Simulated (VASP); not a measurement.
A run of VASP 6.6.1:

INCAR

```
SYSTEM = PdSO
  PREC = Accurate
  ENCUT = 520
  EDIFF = 1E-6
  ISMEAR = -1
  SIGMA = 0.02
  LREAL = .FALSE.
  LASPH = .TRUE.
  NELM = 60
  ALGO = Normal
  ISIF = 2
  LWAVE = .FALSE.
  LCHARG = .FALSE.
  LDIPOL = .TRUE.
  IDIPOL = 3
  DIPOL = 0.5 0.5 0.304
  GGA = PE
  NBANDS = 18
```

File KPOINTS:

```
regular mesh
0
G
  12 12 1
  0 0 0
```

File POSCAR:

```
PdSO
1.0
    3.8581942808      0.0000000000      0.0000000000
   -1.9290971404      3.3412942599      0.0000000000
    0.0000000000      0.0000000000     29.5638845584
Pd O S
1 1 1
Direct
    0.3333333333      0.6666666667      0.3020434966
    0.6666666667      0.3333333333      0.3328083495
    0.6666666667      0.3333333333      0.2784246195
```

Potentials or basis: VASP PAW PBE potentials, release 64 (Pd, O, S).

Launch:

```bash
$ cat potpaw_PBE.64/Pd/POTCAR potpaw_PBE.64/O/POTCAR potpaw_PBE.64/S/POTCAR > POTCAR
$ mpirun -np 1 vasp_std > vasp.out
```

Hardware: 1 thread of Intel(R) Xeon(R) 6975P-C (Granite Rapids), on a shared host.

Question: Estimate the wall time of this run.

Answer: Run time: 120 s on 1 thread of Intel(R) Xeon(R) 6975P-C (Granite Rapids), with other jobs on the host, peak memory 0.55 GiB. Counts: scf iterations 24, k points 19.
